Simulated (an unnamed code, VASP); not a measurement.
## Sc2GaSbAs2 in VASP and in the unnamed code

```
Sc Ga Sb As
1.0
    -2.62624    2.62624    5.58646
     2.62624   -2.62624    5.58646
     2.62624    2.62624   -5.58646
Sc Ga Sb As
2 1 1 2
Cartesian
  0.0000 2.6262 2.7932
  2.6262 0.0000 2.7932
  0.0000 0.0000 0.0000
  0.0000 0.0000 5.5865
  0.0000 0.0000 2.5244
  0.0000 0.0000 8.6485
```

Change from the starting cell: species swapped into the CeNi2B2C type (I4/mmm, No. 139).

Alike in both runs: functional PBE; k mesh 10 × 10 × 10; occupations gaussian, width 0.1 eV; no spin polarisation.

The unnamed code relaxed the structure, and its values are those at the end. VASP's run is a single point on that final structure, the one shown.

```csv
,VASP,unnamed code
version,VASP 6.6.1,unnamed code
potentials or method,"VASP PAW PBE potentials, release 64 (Sc_sv, Ga_d, Sb, As)","scalar-relativistic, plane waves, PAW"
plane-wave cutoff (eV),520,420
valence electrons in the cell,50,80
```

|  | VASP | unnamed code | unnamed code less VASP |
| --- | --- | --- | --- |
| gap on the k mesh at the Fermi level (eV) | none | none | - |
| pressure (GPa) | 0.1 | 0.0 | -0.14 |
| rms of the force components (eV/Å) | 0.005 | 0.001 | -0.0034 |

A gap of «none» marks a metal or a gap that the smearing closes. The functional is the same, so the differences come from potentials, cutoffs and numerics. VASP's potentials hold 50 valence electrons a cell and the unnamed code's 80, so a difference there can come from the potentials and not from the codes.

Neither program's run includes spin-orbit coupling.

Time and hardware:

- unnamed code: 150 s of wall time on 1 thread of an Arm Neoverse V2, started by `dft run input.yaml --threads 1 --pin off --max-ram 2560MiB --backend cpu --events-out ev --progress --plain --runs-dir out`.

Each time is that of a single run on a shared host, so it is rough. The unnamed code's time covers its whole relaxation, of 4 steps. The unnamed code was a development build. These times show the scale of the cost.
